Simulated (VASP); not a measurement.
# Cr (Im-3m) in VASP: a series of runs

The runs below take Cr through relaxation of cell and atoms, single point, with PBE+D3(BJ).

All numbers are computed with VASP 6.6.1; they aren't measurements. Logs are shortened: lines on timing, memory, paths and dates and some standing lists are left out, and cuts for length are marked.

**1. The cell of the first run**

Symmetry: Im-3m, No. 229, cubic system. Conventional cell: a = 2.800 Å, b = 2.800 Å, c = 2.800 Å, α = 90.00°, β = 90.00°, γ = 90.00°. Cr (site symmetry m-3m) has 14 Cr at 2.42 to 2.80 Å within 3.2 Å.

**2. Relaxation of cell and atoms, PBE+D3(BJ)**

Input file INCAR:

```
SYSTEM = Cr
ALGO = Normal
EDIFF = 1E-7
EDIFFG = -0.002
ENCUT = 500
GGA = PE
GGA_COMPAT = .FALSE.
IBRION = 2
ISIF = 3
ISMEAR = 0
IVDW = 12
LASPH = .TRUE.
LCHARG = .FALSE.
LREAL = .FALSE.
LWAVE = .FALSE.
NELM = 120
NELMIN = 4
NSW = 100
PREC = Accurate
SIGMA = 0.1
```

Input file KPOINTS:

```
k-points
0
G
  20 20 20
  0 0 0
```

Input file POSCAR:

```
Cr
1.0
   -1.4000000000      1.4000000000      1.4000000000
    1.4000000000     -1.4000000000      1.4000000000
    1.4000000000      1.4000000000     -1.4000000000
Cr
1
Direct
    0.0000000000      0.0000000000      0.0000000000
```

Potentials or basis: VASP PAW PBE potentials, release 64 (Cr_pv).

Run with:

```sh
$ cat potpaw_PBE.64/Cr_pv/POTCAR > POTCAR
$ mpirun -np 1 vasp_std > vasp.out
```

OUTCAR:

```text
SYSTEM = Cr
   EDIFF = 1E-7
   EDIFFG = -0.002
   ENCUT = 500
   GGA = PE
   IBRION = 2
   ISIF = 3
   ISMEAR = 0
   IVDW = 12
   LASPH = .TRUE.
   LREAL = .FALSE.
   NELM = 120
   NELMIN = 4
   NSW = 100
   PREC = Accurate
 IVDW          = 12

 ion  position               nearest neighbor table
   1  0.000  0.000  0.000-

  LATTYP: Found a body centered cubic cell.
 ALAT       =     2.8000000000

  Lattice vectors:

 A1 = (  -1.4000000000,   1.4000000000,   1.4000000000)
 A2 = (   1.4000000000,  -1.4000000000,   1.4000000000)
 A3 = (   1.4000000000,   1.4000000000,  -1.4000000000)

Analysis of symmetry for initial positions (statically):
=====================================================================
 Subroutine PRICEL returns:
 Original cell was already a primitive cell.

 Routine SETGRP: Setting up the symmetry group for a
 body centered cubic supercell.

 Subroutine GETGRP returns: Found 48 space group operations
 (whereof 48 operations were pure point group operations)
 out of a pool of 48 trial point group operations.

The static configuration has the point symmetry O_h .

Analysis of symmetry for dynamics (positions and initial velocities):
=====================================================================
 Subroutine PRICEL returns:
 Original cell was already a primitive cell.

 Routine SETGRP: Setting up the symmetry group for a
 body centered cubic supercell.

 Subroutine GETGRP returns: Found 48 space group operations
 (whereof 48 operations were pure point group operations)
 out of a pool of 48 trial point group operations.

The dynamic configuration has the point symmetry O_h .

 Subroutine INISYM returns: Found 48 space group operations
 (whereof 48 operations are pure point group operations),
 and found     1 'primitive' translations

----------------------------------------------------------------------------------------

                                     Primitive cell

  volume of cell :      10.9760

  direct lattice vectors                    reciprocal lattice vectors
    -1.400000000  1.400000000  1.400000000     0.000000000  0.357142857  0.357142857
     1.400000000 -1.400000000  1.400000000     0.357142857  0.000000000  0.357142857
     1.400000000  1.400000000 -1.400000000     0.357142857  0.357142857  0.000000000

  length of vectors
     2.424871131  2.424871131  2.424871131     0.505076272  0.505076272  0.505076272

  position of ions in fractional coordinates (direct lattice)
     0.000000000  0.000000000  0.000000000

  ion indices of the primitive-cell ions
   primitive index   ion index
                 1           1

----------------------------------------------------------------------------------------

 KPOINTS: k-points

Automatic generation of k-mesh.
 Grid dimensions read from file:
 generate k-points for:   20   20   20

 Generating k-lattice:

  Cartesian coordinates                     Fractional coordinates (reciprocal lattice)
     0.000000000  0.017857143  0.017857143     0.050000000  0.000000000  0.000000000
     0.017857143  0.000000000  0.017857143     0.000000000  0.050000000  0.000000000
     0.017857143  0.017857143  0.000000000     0.000000000  0.000000000  0.050000000

  Length of vectors
     0.025253814  0.025253814  0.025253814

  Shift w.r.t. Gamma in fractional coordinates (k-lattice)
     0.000000000  0.000000000  0.000000000

 Subroutine IBZKPT returns following result:
 ===========================================

 Found    256 irreducible k-points:

 Following reciprocal coordinates:
            Coordinates               Weight
  0.000000  0.000000  0.000000      1.000000
  0.050000  0.000000  0.000000     12.000000
  0.100000  0.000000  0.000000     12.000000
  0.150000  0.000000  0.000000     12.000000
  0.200000  0.000000  0.000000     12.000000
  0.250000  0.000000  0.000000     12.000000
[... 16 lines left out ...]
  0.200000  0.100000 -0.000000     48.000000
  0.250000  0.100000  0.000000     48.000000
 [... further k-points ...]
   k-points           NKPTS =    256   k-points in BZ     NKDIM =    256   number of bands    NBANDS=     10
   number of dos      NEDOS =    301   number of ions     NIONS =      1
   total plane-waves  NPLWV =   5832
   dimension x,y,z NGX =    18 NGY =   18 NGZ =   18
   dimension x,y,z NGXF=    36 NGYF=   36 NGZF=   36
   ions per type =               1
   NGX,Y,Z   is equivalent  to a cutoff of  12.34, 12.34, 12.34 a.u.
   NGXF,Y,Z  is equivalent  to a cutoff of  24.68, 24.68, 24.68 a.u.
 SYSTEM =  Cr
   PREC   = accura    normal or accurate (medium, high low for compatibility)
   ISTART =      0    job   : 0-new  1-cont  2-samecut
   ICHARG =      2    charge: 1-file 2-atom 10-const
   ISPIN  =      1    spin polarized calculation?
   LNONCOLLINEAR =      F non collinear calculations
   LSORBIT =      F    spin-orbit coupling
   LASPH  =      T    aspherical Exc in radial PAW
   ENCUT  =  500.0 eV  36.75 Ry    6.06 a.u.   4.42  4.42  4.42*2*pi/ulx,y,z
   NELM   =    120;   NELMIN=  4; NELMDL= -5     # of ELM steps
   EDIFF  = 0.1E-06   stopping-criterion for ELM
   LREAL  =      F    real-space projection
   EDIFFG = -.2E-02   stopping-criterion for IOM
   NSW    =    100    number of steps for IOM
   IBRION =      2    ionic relax: 0-MD 1-quasi-New 2-CG
   NFREE  =      1    steps in history (QN), initial steepest desc. (CG)
   ISIF   =      3    stress and relaxation
   ISYM   =      2    0-nonsym 1-usesym 2-fastsym
   POTIM  = 0.5000    time-step for ionic-motion
   TEBEG  =    0.0;   TEEND  =   0.0 temperature during run
   PSTRESS=    0.0 pullay stress
   NELECT =      12.0000    total number of electrons
   NUPDOWN=      -1.0000    fix difference up-down
   EMIN   =  10.00;   EMAX   =-10.00  energy-range for DOS
   EFERMI =   0.00;   METHOD = LEGACY
   ISMEAR =     0;   SIGMA  =   0.10  broadening in eV -4-tet -1-fermi 0-gaus
   EFERMI_NEDOS =   21; number of points for ismear=-14 and -15
   IALGO  =     38    algorithm
   IMIX   =      4    mixing-type and parameters
     AMIX     =   0.40;   BMIX     =  1.00
     AMIX_MAG =   1.60;   BMIX_MAG =  1.00
  volume/ion in A,a.u.               =      10.98        74.07
  Fermi-wavevector in a.u.,A,eV,Ry     =   1.686503  3.187029 38.698964  2.844294
  Thomas-Fermi vector in A             =   2.769157
   LORBIT       =      0    0 simple, 1 ext, 2 COOP (PROOUT), +10 PAW based schemes
   GGA     = PE    functional components
   LHFCALC =     F    Hartree Fock is set to
   AEXX    =    0.0000 exact exchange contribution
   IVDW    =    12    specifies the selected vdW correction
   LEPSILON=     F    determine dielectric tensor
   LRPA    =     F    only Hartree local field effects (RPA)
 conjugate gradient relaxation of ions
 non-spin polarized calculation
 Gauss-broadening in eV      SIGMA  =   0.10
  energy-cutoff  :      500.00
  volume of cell :       10.98
 maximum number of plane-waves:       321
 NGX is ok and might be reduce to    18

--------------------------------------- Ionic step        1  -------------------------------------------

 number of electron      12.0000013 magnetization

 Free energy of the ion-electron system (eV)
  ---------------------------------------------------
  ext. energy  EPLUGINS =         0.00000000
  ---------------------------------------------------
  free energy    TOTEN  =        -9.49519233 eV

  energy without entropy =       -9.49196880  energy(sigma->0) =       -9.49358056

------------------------ aborting loop because EDIFF is reached ----------------------------------------

 Edisp (eV)   -0.52209

 E8    (eV) :    -0.2324

  FORCE on cell =-STRESS in cart. coord.  units (eV):
  Direction    XX          YY          ZZ          XY          YZ          ZX
  --------------------------------------------------------------------------------------
  -------------------------------------------------------------------------------------
  Total       0.41391     0.41391     0.41391     0.00000     0.00000     0.00000
  in kB      60.41816    60.41816    60.41816     0.00000     0.00000     0.00000
  external pressure =       60.42 kB  Pullay stress =        0.00 kB
[... 94 lines left out ...]
  FREE ENERGIE OF THE ION-ELECTRON SYSTEM (eV)
  ---------------------------------------------------
  free  energy   TOTEN  =       -10.0214821014 eV

  energy  without entropy=      -10.0181866039  energy(sigma->0) =      -10.01983435

[... ionic steps 4 to 12 ...]

--------------------------------------- Ionic step       13  -------------------------------------------

 number of electron      12.0000011 magnetization

------------------------ aborting loop because EDIFF is reached ----------------------------------------

 Edisp (eV)   -0.51115

 E8    (eV) :    -0.2274
[... 67 lines left out ...]
  energy  without entropy=      -10.0181887361  energy(sigma->0) =      -10.01983574

--------------------------------------- Ionic step       15  -------------------------------------------

 number of electron      12.0000011 magnetization

 Free energy of the ion-electron system (eV)
  ---------------------------------------------------
  ext. energy  EPLUGINS =         0.00000000
  ---------------------------------------------------
  free energy    TOTEN  =        -9.51036581 eV

  energy without entropy =       -9.50707163  energy(sigma->0) =       -9.50871872

 E-fermi :  11.4349     XC(G=0): -13.8523

 val. band max:       11.4300100118   @ k =  -0.1500   0.2000   0.1000
 cond. band min:      11.4517237638   @ k =   0.1500   0.0500   0.0000
 fundamental gap:      0.0217137519
 Fermi energy:        11.4348975059

 k-point     1 :       0.0000    0.0000    0.0000
  band No.  band energies     occupation
      1     -31.2683      2.00000
      2     -31.2683      2.00000
      3     -31.2683      2.00000
      4       3.4495      2.00000
      5      10.4644      2.00000
      6      10.4644      2.00000
      7      10.4644      2.00000
      8      12.6007      0.00000
      9      12.6007      0.00000
     10      18.5433      0.00000
[... 287 lines left out ...]
 k-point    24 :       0.2500    0.1000    0.0000
  band No.  band energies     occupation
      1     -31.9492      2.00000
      2     -31.4867      2.00000
      3     -31.3067      2.00000
      4       6.6756      2.00000
      5       9.3693      2.00000
      6       9.9320      2.00000
      7      12.2096      0.00000
      8      12.8962      0.00000
      9      13.2516      0.00000
     10      18.5422      0.00000

 [... further k-points ...]

------------------------ aborting loop because EDIFF is reached ----------------------------------------

 Edisp (eV)   -0.51112

 E8    (eV) :    -0.2274

  FORCE on cell =-STRESS in cart. coord.  units (eV):
  Direction    XX          YY          ZZ          XY          YZ          ZX
  --------------------------------------------------------------------------------------
  -------------------------------------------------------------------------------------
  Total       0.00174     0.00174     0.00174    -0.00000    -0.00000     0.00000
  in kB       0.24831     0.24831     0.24831    -0.00000    -0.00000     0.00000
  external pressure =        0.25 kB  Pullay stress =        0.00 kB
[... 16 lines left out ...]
  FREE ENERGIE OF THE ION-ELECTRON SYSTEM (eV)
  ---------------------------------------------------
  free  energy   TOTEN  =       -10.0214827958 eV

  energy  without entropy=      -10.0181886173  energy(sigma->0) =      -10.01983571

 reached required accuracy - stopping structural energy minimisation
```

Wall time 3.5 min (1 thread of Intel Xeon 8481C, shared host); peak memory 0.16 GiB.

What came out:

```
Free energy                           : -10.0215 eV
Relaxed volume                        : 11.20 Å³/atom
Relaxed cell                          : a = 2.441 Å, b = 2.441 Å, c = 2.441 Å, α = 109.47°, β = 109.47°, γ = 109.47°
Space group after relaxing (to 0.1 Å) : Im-3m (No. 229)
Energy gained by relaxing             : 4.2 meV/atom
Ionic steps                           : 15
Pressure after relaxing               : 0.0 GPa
Band gap on the k mesh                : zero (bands 6 and 7 overlap by 3.50 eV)
Dispersion energy per atom            : -0.511 eV
```

The path:
```tsv
step	energy change (eV)	largest force (eV/Å)	pressure (GPa)	volume (Å³)
1	0.0000	0.0000	6.04	10.98
2	0.0102	0.0000	-10.07	11.65
3	-0.0042	0.0000	-0.07	11.21
4	-0.0042	0.0000	0.05	11.20
5	-0.0042	0.0000	0.05	11.20
6	-0.0042	0.0000	0.05	11.20
7	-0.0042	0.0000	0.05	11.20
8	-0.0042	0.0000	0.05	11.20
9	-0.0042	0.0000	0.05	11.20
10	-0.0042	0.0000	0.04	11.20
11	-0.0042	0.0000	0.04	11.20
12	-0.0042	0.0000	0.04	11.20
13	-0.0042	0.0000	0.04	11.20
14	-0.0042	0.0000	0.04	11.20
15	-0.0042	0.0000	0.02	11.20
```

Final structure:
```xyz
1
Lattice="-1.4096 1.4096 1.4096 1.4096 -1.4096 1.4096 1.4096 1.4096 -1.4096" Properties=species:S:1:pos:R:3 pbc="T T T"
Cr    0.0000    0.0000    2.8192
```

Caveat: the run has no spin polarisation.

**3. Single point, PBE+D3(BJ)**

Input file INCAR:

```
SYSTEM = Cr
  PREC = Accurate
  ENCUT = 500
  EDIFF = 1E-6
  ISMEAR = 0
  SIGMA = 0.1
  LREAL = .FALSE.
  LASPH = .TRUE.
  NELM = 120
  ALGO = Normal
  ISIF = 2
  LWAVE = .FALSE.
  LCHARG = .TRUE.
  GGA = PE
  IVDW = 12
  LELF = .TRUE.
  LVHAR = .TRUE.
  NBANDS = 12
  GGA_COMPAT = .FALSE.
```

Input file KPOINTS:

```
Automatic mesh
0
G
  8 8 8
  0 0 0
```

POSCAR is that of step 2.

Potentials or basis: VASP PAW PBE potentials, release 64 (Cr_pv).

Run with:

```sh
$ cat potpaw_PBE.64/Cr_pv/POTCAR > POTCAR
$ mpirun -np 1 vasp_std > vasp.out
```

OUTCAR:

```text
SYSTEM = Cr
   PREC = Accurate
   ENCUT = 500
   EDIFF = 1E-6
   ISMEAR = 0
   LREAL = .FALSE.
   LASPH = .TRUE.
   NELM = 120
   ISIF = 2
   GGA = PE
   IVDW = 12
 IVDW          = 12

 ion  position               nearest neighbor table
   1  0.000  0.000  0.000-

  LATTYP: Found a body centered cubic cell.
 ALAT       =     2.8000000000

  Lattice vectors:

 A1 = (  -1.4000000000,   1.4000000000,   1.4000000000)
 A2 = (   1.4000000000,  -1.4000000000,   1.4000000000)
 A3 = (   1.4000000000,   1.4000000000,  -1.4000000000)

[... 539 lines left out ...]

 [... further k-points ...]

------------------------ aborting loop because EDIFF is reached ----------------------------------------

 Edisp (eV)   -0.52209

 E8    (eV) :    -0.2324

  FORCE on cell =-STRESS in cart. coord.  units (eV):
  Direction    XX          YY          ZZ          XY          YZ          ZX
  --------------------------------------------------------------------------------------
  -------------------------------------------------------------------------------------
  Total       0.47864     0.47864     0.47864    -0.00000     0.00000    -0.00000
  in kB      69.86777    69.86777    69.86777    -0.00000     0.00000    -0.00000
  external pressure =       69.87 kB  Pullay stress =        0.00 kB

 VOLUME and BASIS-vectors are now :
 -----------------------------------------------------------------------------
  energy-cutoff  :      500.00
  volume of cell :       10.98
      direct lattice vectors                 reciprocal lattice vectors
    -1.400000000  1.400000000  1.400000000     0.000000000  0.357142857  0.357142857
     1.400000000 -1.400000000  1.400000000     0.357142857  0.000000000  0.357142857
     1.400000000  1.400000000 -1.400000000     0.357142857  0.357142857  0.000000000

 POSITION                                       TOTAL-FORCE (eV/Angst)
 -----------------------------------------------------------------------------------
      0.00000      0.00000      0.00000         0.000000      0.000000     -0.000000
 -----------------------------------------------------------------------------------
    total drift:                                0.000000     -0.000000      0.000000

  FREE ENERGIE OF THE ION-ELECTRON SYSTEM (eV)
  ---------------------------------------------------
  free  energy   TOTEN  =       -10.0098300965 eV

  energy  without entropy=      -10.0090303781  energy(sigma->0) =      -10.00943024
```

OSZICAR:

```text
N       E                     dE             d eps       ncg     rms          rms(c)
DAV:   1     0.809078580471E+02    0.80908E+02   -0.70697E+03   712   0.119E+03
DAV:   2    -0.984922608678E+01   -0.90757E+02   -0.87284E+02   712   0.300E+02
DAV:   3    -0.110633675961E+02   -0.12141E+01   -0.12097E+01   760   0.417E+01
DAV:   4    -0.110692914660E+02   -0.59239E-02   -0.59237E-02   744   0.290E+00
DAV:   5    -0.110693606659E+02   -0.69200E-04   -0.69200E-04   752   0.287E-01    0.137E+01
DAV:   6    -0.951774838249E+01    0.15516E+01   -0.37649E+00   708   0.340E+01    0.185E+00
DAV:   7    -0.949841887273E+01    0.19330E-01   -0.35657E-02   712   0.219E+00    0.103E+00
DAV:   8    -0.948769646116E+01    0.10722E-01   -0.26776E-03   748   0.816E-01    0.121E-01
DAV:   9    -0.948775570641E+01   -0.59245E-04   -0.23772E-04   704   0.222E-01    0.348E-02
DAV:  10    -0.948774001015E+01    0.15696E-04   -0.89007E-06   780   0.537E-02    0.449E-03
DAV:  11    -0.948773854686E+01    0.14633E-05   -0.63969E-07   404   0.138E-02    0.149E-03
DAV:  12    -0.948773861172E+01   -0.64862E-07   -0.39938E-08   360   0.316E-03
   1 F= -.10009830E+02 E0= -.10009430E+02  d E =-.799718E-03
```

Run time: 5.2 s. Hardware: 1 thread of AMD EPYC (Zen 3), shared host; peak memory 0.1 GiB.

Results:

```yaml
Free_energy: -10.0098 eV
Pressure: 7.0 GPa
Band_gap_on_the_k_mesh: zero (bands 6 and 7 overlap by 3.60 eV)
Dispersion_energy_per_atom: -0.522 eV
```

Levels at points of the mesh, in eV from the Fermi level:
```csv
k point,band 4,band 5,band 6,band 7,band 8,band 9
"(0.00, 0.00, 0.00)",-7.87,-0.84,-0.84,-0.84,1.35,1.35
"(0.50, 0.00, 0.00)",-4.54,-2.50,1.36,1.42,1.72,3.18
"(0.50, 0.50, 0.50)",-4.49,-4.49,2.76,2.76,2.76,7.24
```

Caveat: the k points lie up to 0.40 Å⁻¹ apart, too coarse for converged energies and pressures of a metal; an empty level that is flat over the whole mesh can mark a ghost state of the potentials, or a narrow d or f band; the run has no spin polarisation.

**4. Single point, PBE+D3(BJ)**

This run uses another cell than the first one, of 11.23 Å³/atom.

Input file INCAR:

```
SYSTEM = Cr
PREC = Accurate
ENCUT = 500
EDIFF = 1E-6
ISMEAR = 0
SIGMA = 0.1
LREAL = .False.
LASPH = .True.
NELM = 120
ALGO = Normal
ISIF = 2
LWAVE = .False.
LCHARG = .True.
GGA = PE
IVDW = 12
LELF = .True.
LVHAR = .True.
NBANDS = 12
GGA_COMPAT = .False.
```

Input file KPOINTS:

```
Automatic mesh
0
Gamma
  20 20 20
  0 0 0
```

Input file POSCAR:

```
Cr
1.0
   -1.4108970749      1.4108970749      1.4108970749
    1.4108970749     -1.4108970749      1.4108970749
    1.4108970749      1.4108970749     -1.4108970749
Cr
1
Direct
    0.0000000000      0.0000000000      0.0000000000
```

Run with:

```sh
$ cat potpaw_PBE.64/Cr_pv/POTCAR > POTCAR
$ mpirun -np 1 vasp_std > vasp.out
```

It took 32 s on 1 thread of Intel Xeon 8481C, shared host; peak memory 0.15 GiB.

It converged, with:

- Free energy: -10.0219 eV
- Pressure: -0.7 GPa
- Band gap on the k mesh: zero (bands 6 and 7 overlap by 3.49 eV)
- Dispersion energy per atom: -0.510 eV

Levels at points of the mesh, in eV from the Fermi level:
| k point | band 2 | band 3 | band 4 | band 5 | band 6 | band 7 | band 8 | band 9 | band 10 | band 11 |
| --- | --- | --- | --- | --- | --- | --- | --- | --- | --- | --- |
| (0.00, 0.00, 0.00) | -42.71 | -42.71 | -7.98 | -0.97 | -0.97 | -0.97 | 1.16 | 1.16 | 7.11 | 22.50 |
| (0.50, 0.00, 0.00) | -43.02 | -42.71 | -4.59 | -2.57 | 1.17 | 1.17 | 1.52 | 2.93 | 7.10 | 10.24 |
| (0.50, 0.50, 0.50) | -43.39 | -43.39 | -4.51 | -4.51 | 2.52 | 2.52 | 2.52 | 7.10 | 10.85 | 10.85 |

Caveat: the run has no spin polarisation.

**5. Overview**

| task | cell | k mesh | gap on the mesh (eV) | pressure (GPa) |
| --- | --- | --- | --- | --- |
| relaxation of cell and atoms | relaxed from a = 2.425 Å, angles 109.5°, 1 atom | 20 × 20 × 20 | none | 0.0 |
| single point | a = 2.425 Å, angles 109.5°, 1 atom | 8 × 8 × 8 | none | 7.0 |
| single point | a = 2.444 Å, angles 109.5°, 1 atom | 20 × 20 × 20 | none | -0.7 |

Alike in all rows: level PBE+D3(BJ); potentials or basis VASP PAW PBE potentials, release 64 (Cr_pv); no spin polarisation; cutoff (eV) 500; smearing gaussian 0.1 eV.

Caveats: some runs use coarse meshes; the run has no spin polarisation; an empty level that is flat over the whole mesh can mark a ghost state of the potentials, or a narrow d or f band (at least some runs).

Absolute energies hang on the potentials; compare differences alone.

The gap in the log of VASP goes by the Fermi energy; the results here count the filled bands.